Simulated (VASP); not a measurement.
# Ga2PN: single point with PBE

Ga2PN:

```
Ga P N
1.0
     3.08871    0.00000    0.00000
    -1.54436    2.67490    0.00000
     0.00000    0.00000    6.46839
Ga P N
2 1 1
Cartesian
  1.5444 0.8916 1.9699
  0.0000 1.7833 4.4985
  0.0000 0.0000 0.0000
  0.0000 0.0000 3.2342
```

The cell was generated, and may not be a known phase.

* Program: VASP 6.6.1
* Task: single point
* Functional: PBE
* Potentials or basis: VASP PAW PBE potentials, release 64 (Ga_d, P, N)
* Cutoff: 600 eV
* k mesh: 5 × 5 × 3
* Occupations: gaussian, width 0.15 eV
* Spin: no spin polarisation

```
Pressure               : 0.4 GPa
Largest force          : 0.013 eV/Å
Band gap on the k mesh : zero (bands 18 and 19 overlap by 3.53 eV)
```

Forces in eV/Å, atoms in the order of the input:
```
Ga   0.000  0.000 -0.013
Ga   0.000  0.000  0.013
P    0.000  0.000  0.000
N    0.000  0.000  0.000
```

Stress tensor (GPa, compression positive):
```
0.50 0.00 0.00
0.00 0.50 0.00
0.00 0.00 0.13
```

Levels at points of the mesh, in eV from the Fermi level:
| k point | band 14 | band 15 | band 16 | band 17 | band 18 | band 19 | band 20 | band 21 | band 22 | band 23 |
| --- | --- | --- | --- | --- | --- | --- | --- | --- | --- | --- |
| (0.00, 0.00, 0.00) | -2.91 | -1.99 | -1.62 | -1.62 | 2.80 | 2.80 | 4.54 | 5.36 | 7.24 | 7.24 |

It took 21 s on 1 thread of Intel Xeon 8481C, with other jobs on the host, peak memory 0.2 GiB.

Caveat: the k points lie up to 0.47 Å⁻¹ apart, too coarse for converged energies and pressures of a metal.
